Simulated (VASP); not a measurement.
# ZnO in VASP: relaxation of the atoms with PBE+D3(BJ)

Aim: the relaxation of the atoms of ZnO with PBE+D3(BJ).

Everything below comes from runs of VASP 6.6.1. Logs are shortened: lines on timing, memory, paths and dates and some standing lists are left out, and cuts for length are marked.

**1. The cell of the first run**

The cell holds a slab with vacuum, 24 atoms: a = 6.509 Å, b = 5.256 Å, c = 22.577 Å, α = 90.00°, β = 90.00°, γ = 90.00°.

**2. Relaxation of the atoms, PBE+D3(BJ)**

INCAR reads:

```
SYSTEM = ZnO
PREC = Accurate
ENCUT = 520
EDIFF = 1E-6
ISMEAR = 0
SIGMA = 0.05
LREAL = Auto
LASPH = .TRUE.
NELM = 60
ALGO = Normal
ISIF = 2
LWAVE = .FALSE.
LCHARG = .FALSE.
LDIPOL = .TRUE.
IDIPOL = 3
DIPOL = 0.5 0.5 0.500
GGA = PE
IVDW = 12
IBRION = 2
NSW = 90
EDIFFG = -0.03
LUSENCCL = .FALSE.
```

KPOINTS reads:

```
regular mesh
0
G
  3 3 1
  0 0 0
```

POSCAR reads:

```
ZnO
1.0
    6.5094894540      0.0000000000      0.0000000000
    0.0000000000      5.2564237872      0.0000000000
    0.0000000000      0.0000000000     22.5769471050
Zn O
12 12
Selective dynamics
Direct
    0.5000000000      0.9983827816      0.3543437455  F F F
    0.0000000000      0.9983827816      0.3543437455  F F F
    0.7500000000      0.4983827816      0.3959598182  F F F
    0.2500000000      0.4983827816      0.3959598182  F F F
    0.7500000000      0.9983827816      0.4791919636  F F F
    0.2500000000      0.9983827816      0.4791919636  F F F
    0.0000000000      0.4983827816      0.5208080364  T T T
    0.5000000000      0.4983827816      0.5208080364  T T T
    0.0000000000      0.9983827816      0.6040401818  T T T
    0.5000000000      0.9983827816      0.6040401818  T T T
    0.2500000000      0.4983827816      0.6456562545  T T T
    0.7500000000      0.4983827816      0.6456562545  T T T
    0.5000000000      0.6195172184      0.3543437455  F F F
    0.0000000000      0.6195172184      0.3543437455  F F F
    0.7500000000      0.1195172184      0.3959598182  F F F
    0.2500000000      0.1195172184      0.3959598182  F F F
    0.7500000000      0.6195172184      0.4791919636  F F F
    0.2500000000      0.6195172184      0.4791919636  F F F
    0.0000000000      0.1195172184      0.5208080364  T T T
    0.5000000000      0.1195172184      0.5208080364  T T T
    0.0000000000      0.6195172184      0.6040401818  T T T
    0.5000000000      0.6195172184      0.6040401818  T T T
    0.2500000000      0.1195172184      0.6456562545  T T T
    0.7500000000      0.1195172184      0.6456562545  T T T
```

Potentials or basis: VASP PAW PBE potentials, release 64 (Zn, O).

Command:

```sh
$ cat potpaw_PBE.64/Zn/POTCAR potpaw_PBE.64/O/POTCAR > POTCAR
$ mpirun -np 1 vasp_std > vasp.out
```

OUTCAR:

```text
SYSTEM = ZnO
   PREC = Accurate
   ENCUT = 520
   EDIFF = 1E-6
   ISMEAR = 0
   LREAL = Auto
   LASPH = .TRUE.
   NELM = 60
   ISIF = 2
   GGA = PE
   IVDW = 12
   IBRION = 2
   NSW = 90
   EDIFFG = -0.03
 IVDW          = 12

 ion  position               nearest neighbor table
   1  0.500  0.998  0.354-  15 1.98  16 1.98  13 1.99
   2  0.000  0.998  0.354-  15 1.98  16 1.98  14 1.99
   3  0.750  0.498  0.396-  17 1.98  14 1.98  13 1.98  15 1.99
   4  0.250  0.498  0.396-  18 1.98  14 1.98  13 1.98  16 1.99
   5  0.750  0.998  0.479-  15 1.98  19 1.98  20 1.98  17 1.99
   6  0.250  0.998  0.479-  16 1.98  19 1.98  20 1.98  18 1.99
   7  0.000  0.498  0.521-  21 1.98  18 1.98  17 1.98  19 1.99
   8  0.500  0.498  0.521-  22 1.98  18 1.98  17 1.98  20 1.99
   9  0.000  0.998  0.604-  19 1.98  23 1.98  24 1.98  21 1.99
  10  0.500  0.998  0.604-  20 1.98  23 1.98  24 1.98  22 1.99
  11  0.250  0.498  0.646-  21 1.98  22 1.98  23 1.99
  12  0.750  0.498  0.646-  21 1.98  22 1.98  24 1.99
  13  0.500  0.620  0.354-   3 1.98   4 1.98   1 1.99
  14  0.000  0.620  0.354-   3 1.98   4 1.98   2 1.99
  15  0.750  0.120  0.396-   5 1.98   2 1.98   1 1.98   3 1.99
  16  0.250  0.120  0.396-   6 1.98   2 1.98   1 1.98   4 1.99
  17  0.750  0.620  0.479-   3 1.98   7 1.98   8 1.98   5 1.99
[... 15 lines left out ...]
 A1 = (   0.0000000000,  -5.2564237872,   0.0000000000)
 A2 = (   6.5094894540,   0.0000000000,   0.0000000000)
 A3 = (   0.0000000000,   0.0000000000,  22.5769471050)

Analysis of symmetry for initial positions (statically):
=====================================================================
 Subroutine PRICEL returns following result:

  LATTYP: Found a simple orthorhombic cell.
 ALAT       =     3.2547447270
 B/A-ratio  =     1.6150033960
 C/A-ratio  =     6.9366260640
[... 12 lines left out ...]
 Subroutine GETGRP returns: Found  4 space group operations
 (whereof  2 operations were pure point group operations)
 out of a pool of  8 trial point group operations.

The static configuration has the point symmetry C_1h.
 The point group associated with its full space group is C_2v.

Analysis of symmetry for dynamics (positions and initial velocities):
=====================================================================
 Subroutine PRICEL returns following result:

  LATTYP: Found a simple orthorhombic cell.
 ALAT       =     3.2547447270
 B/A-ratio  =     1.6150033960
 C/A-ratio  =     6.9366260640
[... 12 lines left out ...]
 Subroutine GETGRP returns: Found  4 space group operations
 (whereof  2 operations were pure point group operations)
 out of a pool of  8 trial point group operations.

The dynamic configuration has the point symmetry C_1h.
 The point group associated with its full space group is C_2v.

Analysis of constrained symmetry for selective dynamics:
=====================================================================
 Subroutine PRICEL returns following result:

  LATTYP: Found a simple orthorhombic cell.
 ALAT       =     3.2547447270
 B/A-ratio  =     1.6150033960
 C/A-ratio  =     6.9366260640
[... 12 lines left out ...]
 Subroutine GETGRP returns: Found  2 space group operations
 (whereof  2 operations were pure point group operations)
 out of a pool of  8 trial point group operations.

The constrained configuration has the point symmetry C_1h.

 Subroutine INISYM returns: Found  2 space group operations
 (whereof  2 operations are pure point group operations),
 and found     2 'primitive' translations

----------------------------------------------------------------------------------------

                                     Primitive cell

  volume of cell :     386.2536

  direct lattice vectors                    reciprocal lattice vectors
     3.254744727  0.000000000  0.000000000     0.307243758  0.000000000  0.000000000
     0.000000000  5.256423787  0.000000000     0.000000000  0.190243413  0.000000000
     0.000000000  0.000000000 22.576947105     0.000000000  0.000000000  0.044292968

  length of vectors
     3.254744727  5.256423787 22.576947105     0.307243758  0.190243413  0.044292968

  position of ions in fractional coordinates (direct lattice)
[... 51 lines left out ...]

 Found      4 irreducible k-points:

 Following reciprocal coordinates:
            Coordinates               Weight
  0.000000  0.000000  0.000000      1.000000
  0.333333  0.000000  0.000000      2.000000
  0.000000  0.333333  0.000000      2.000000
  0.333333  0.333333  0.000000      4.000000
   k-points           NKPTS =      4   k-points in BZ     NKDIM =      4   number of bands    NBANDS=    129
   number of dos      NEDOS =    301   number of ions     NIONS =     24
   total plane-waves  NPLWV = 322560
   dimension x,y,z NGX =    48 NGY =   40 NGZ =  168
   dimension x,y,z NGXF=    96 NGYF=   80 NGZF=  336
   ions per type =              12  12
   NGX,Y,Z   is equivalent  to a cutoff of  12.26, 12.65, 12.37 a.u.
   NGXF,Y,Z  is equivalent  to a cutoff of  24.52, 25.30, 24.74 a.u.
 SYSTEM =  ZnO
   PREC   = accura    normal or accurate (medium, high low for compatibility)
   ISTART =      0    job   : 0-new  1-cont  2-samecut
   ICHARG =      2    charge: 1-file 2-atom 10-const
   ISPIN  =      1    spin polarized calculation?
   LNONCOLLINEAR =      F non collinear calculations
   LSORBIT =      F    spin-orbit coupling
   LASPH  =      T    aspherical Exc in radial PAW
   ENCUT  =  520.0 eV  38.22 Ry    6.18 a.u.  12.10  9.77 41.98*2*pi/ulx,y,z
   NELM   =     60;   NELMIN=  2; NELMDL= -5     # of ELM steps
   EDIFF  = 0.1E-05   stopping-criterion for ELM
   LREAL  =      T    real-space projection
   EDIFFG = -.3E-01   stopping-criterion for IOM
   NSW    =     90    number of steps for IOM
   IBRION =      2    ionic relax: 0-MD 1-quasi-New 2-CG
   NFREE  =      1    steps in history (QN), initial steepest desc. (CG)
   ISIF   =      2    stress and relaxation
   ISYM   =      2    0-nonsym 1-usesym 2-fastsym
   POTIM  = 0.5000    time-step for ionic-motion
   TEBEG  =    0.0;   TEEND  =   0.0 temperature during run
   PSTRESS=    0.0 pullay stress
   NELECT =     216.0000    total number of electrons
   NUPDOWN=      -1.0000    fix difference up-down
   EMIN   =  10.00;   EMAX   =-10.00  energy-range for DOS
   EFERMI =   0.00;   METHOD = LEGACY
   ISMEAR =     0;   SIGMA  =   0.05  broadening in eV -4-tet -1-fermi 0-gaus
   EFERMI_NEDOS =   21; number of points for ismear=-14 and -15
   IALGO  =     38    algorithm
   IMIX   =      4    mixing-type and parameters
     AMIX     =   0.40;   BMIX     =  1.00
     AMIX_MAG =   1.60;   BMIX_MAG =  1.00
  volume/ion in A,a.u.               =      32.19       217.21
  Fermi-wavevector in a.u.,A,eV,Ry     =   1.070513  2.022976 15.592248  1.145998
  Thomas-Fermi vector in A             =   2.206225
   LORBIT       =      0    0 simple, 1 ext, 2 COOP (PROOUT), +10 PAW based schemes
   GGA     = PE    functional components
   LHFCALC =     F    Hartree Fock is set to
   AEXX    =    0.0000 exact exchange contribution
   IVDW    =    12    specifies the selected vdW correction
   LEPSILON=     F    determine dielectric tensor
   LRPA    =     F    only Hartree local field effects (RPA)
 conjugate gradient relaxation of ions
 non-spin polarized calculation
 Gauss-broadening in eV      SIGMA  =   0.05
  energy-cutoff  :      520.00
  volume of cell :      772.51
 maximum number of plane-waves:     20816
   NGX = 25   NGY = 19   NGZ = 83

 dipolmoment           0.000000      0.000000     -0.000000 electrons x Angstroem

--------------------------------------- Ionic step        1  -------------------------------------------

 number of electron     216.0000102 magnetization

 Free energy of the ion-electron system (eV)
  ---------------------------------------------------
  ext. energy  EPLUGINS =         0.00000000
  ---------------------------------------------------
  free energy    TOTEN  =      -102.09228100 eV

  energy without entropy =     -102.09228100  energy(sigma->0) =     -102.09228100

------------------------ aborting loop because EDIFF is reached ----------------------------------------

 vacuum level on the upper side and lower side of the slab       (xc-potential included)        -0.195        -0.195

 Edisp (eV)   -4.01927

 E8    (eV) :    -1.5703

  FORCE on cell =-STRESS in cart. coord.  units (eV):
  Direction    XX          YY          ZZ          XY          YZ          ZX
  --------------------------------------------------------------------------------------
  -------------------------------------------------------------------------------------
  Total      -2.19371    -8.64679    -0.60294     0.00000    -0.00004     0.00000
  in kB      -4.54976   -17.93341    -1.25049     0.00000    -0.00008     0.00000
  external pressure =       -7.91 kB  Pullay stress =        0.00 kB
[... 163 lines left out ...]
  FREE ENERGIE OF THE ION-ELECTRON SYSTEM (eV)
  ---------------------------------------------------
  free  energy   TOTEN  =      -106.5629296088 eV

  energy  without entropy=     -106.5629296088  energy(sigma->0) =     -106.56292961

[... ionic steps 4 to 15 ...]

--------------------------------------- Ionic step       16  -------------------------------------------

 number of electron     216.0000006 magnetization

------------------------ aborting loop because EDIFF is reached ----------------------------------------
[... 119 lines left out ...]
--------------------------------------- Ionic step       18  -------------------------------------------

 number of electron     216.0000004 magnetization

 dipolmoment           0.000000      0.000000      0.115370 electrons x Angstroem

 Free energy of the ion-electron system (eV)
  ---------------------------------------------------
  ext. energy  EPLUGINS =         0.00000000
  ---------------------------------------------------
  free energy    TOTEN  =      -102.70219599 eV

  energy without entropy =     -102.70219599  energy(sigma->0) =     -102.70219599

 E-fermi :  -2.6097     XC(G=0):  -4.6297

 val. band max:       -2.8829769791   @ k =   0.0000   0.0000   0.0000
 cond. band min:      -2.2068976609   @ k =   0.0000   0.0000   0.0000
 fundamental gap:      0.6760793182
 Fermi energy:        -2.6097416479

 k-point     1 :       0.0000    0.0000    0.0000
  band No.  band energies     occupation
      1     -21.1655      2.00000
      2     -21.0167      2.00000
      3     -20.7987      2.00000
      4     -20.7499      2.00000
      5     -20.6594      2.00000
      6     -20.4053      2.00000
[... 481 lines left out ...]
    119       3.0582      0.00000
    120       3.1502      0.00000
 [bands above 120 left out]

------------------------ aborting loop because EDIFF is reached ----------------------------------------

 vacuum level on the upper side and lower side of the slab       (xc-potential included)         0.292        -0.303

 Edisp (eV)   -4.05603

 E8    (eV) :    -1.5860

  FORCE on cell =-STRESS in cart. coord.  units (eV):
  Direction    XX          YY          ZZ          XY          YZ          ZX
  --------------------------------------------------------------------------------------
  -------------------------------------------------------------------------------------
  Total       2.63309    -1.36460    -0.24733     0.00000     0.42409     0.00000
  in kB       5.46103    -2.83017    -0.51296     0.00000     0.87956     0.00000
  external pressure =        0.71 kB  Pullay stress =        0.00 kB
[... 39 lines left out ...]
  FREE ENERGIE OF THE ION-ELECTRON SYSTEM (eV)
  ---------------------------------------------------
  free  energy   TOTEN  =      -106.7582259251 eV

  energy  without entropy=     -106.7582259251  energy(sigma->0) =     -106.75822593

 reached required accuracy - stopping structural energy minimisation

 vacuum level on the upper side and lower side of the slab         2.812         2.202
```

Run time: 31 min. Hardware: 1 × NVIDIA H100 80GB with 1 thread of Intel Xeon Platinum 8481C at 2.70GHz (Sapphire Rapids), shared host; peak memory 1.6 GiB.

What came out:

| Quantity | Value |
| --- | --- |
| Free energy | -106.7582 eV |
| Energy gained by relaxing | 26.9 meV/atom |
| Ionic steps | 18 |
| Band gap on the k mesh | 0.68 eV |
| Dispersion energy per atom | -0.169 eV |

Step by step:
| step | energy change (eV) | largest force on free atoms (eV/Å) | pressure (GPa) |
| --- | --- | --- | --- |
| 1 | 0.0000 | 1.7175 | -0.79 |
| 2 | -0.3909 | 0.9314 | -0.52 |
| 3 | -0.4514 | 0.7524 | -0.30 |
| 4 | -0.5472 | 0.4362 | -0.24 |
| 5 | -0.5661 | 0.4316 | -0.19 |
| 6 | -0.6039 | 0.2630 | -0.12 |
| 7 | -0.6137 | 0.2826 | -0.07 |
| 8 | -0.6281 | 0.1653 | -0.07 |
| 9 | -0.6292 | 0.1868 | -0.07 |
| 10 | -0.6378 | 0.1535 | -0.04 |
| 11 | -0.6384 | 0.1465 | -0.03 |
| 12 | -0.6427 | 0.0732 | -0.02 |
| 13 | -0.6428 | 0.0758 | -0.02 |
| 14 | -0.6446 | 0.0430 | 0.01 |
| 15 | -0.6449 | 0.0666 | 0.03 |
| 16 | -0.6461 | 0.0309 | 0.05 |
| 17 | -0.6462 | 0.0488 | 0.05 |
| 18 | -0.6467 | 0.0294 | 0.07 |

Final structure:
```yaml
crystal:
  lattice:
    - [6.50949, 0.00000, 0.00000]
    - [0.00000, 5.25642, 0.00000]
    - [0.00000, 0.00000, 22.57695]
  atoms:
    - { symbol: Zn, position: [0.50000, 0.99838, 0.35434] }
    - { symbol: Zn, position: [0.00000, 0.99838, 0.35434] }
    - { symbol: Zn, position: [0.75000, 0.49838, 0.39596] }
    - { symbol: Zn, position: [0.25000, 0.49838, 0.39596] }
    - { symbol: Zn, position: [0.75000, 0.99838, 0.47919] }
    - { symbol: Zn, position: [0.25000, 0.99838, 0.47919] }
    - { symbol: Zn, position: [0.00000, 0.49599, 0.51861] }
    - { symbol: Zn, position: [0.50000, 0.49599, 0.51861] }
    - { symbol: Zn, position: [0.00000, 0.00542, 0.60891] }
    - { symbol: Zn, position: [0.50000, 0.00542, 0.60891] }
    - { symbol: Zn, position: [0.25000, 0.46934, 0.63215] }
    - { symbol: Zn, position: [0.75000, 0.46934, 0.63215] }
    - { symbol: O, position: [0.50000, 0.61952, 0.35434] }
    - { symbol: O, position: [0.00000, 0.61952, 0.35434] }
    - { symbol: O, position: [0.75000, 0.11952, 0.39596] }
    - { symbol: O, position: [0.25000, 0.11952, 0.39596] }
    - { symbol: O, position: [0.75000, 0.61952, 0.47919] }
    - { symbol: O, position: [0.25000, 0.61952, 0.47919] }
    - { symbol: O, position: [0.00000, 0.11814, 0.52070] }
    - { symbol: O, position: [0.50000, 0.11814, 0.52070] }
    - { symbol: O, position: [0.00000, 0.62675, 0.60414] }
    - { symbol: O, position: [0.50000, 0.62675, 0.60414] }
    - { symbol: O, position: [0.25000, 0.12005, 0.64683] }
    - { symbol: O, position: [0.75000, 0.12005, 0.64683] }
```

Levels at points of the mesh, in eV from the valence-band top:
```tsv
k point	band 106	band 107	band 108	band 109	band 110	band 111
(0.00, 0.00, 0.00)	-0.37	-0.13	0.00	0.68	1.77	3.30
```

Caveat: semilocal functionals underestimate gaps, and a narrow one can read as zero.
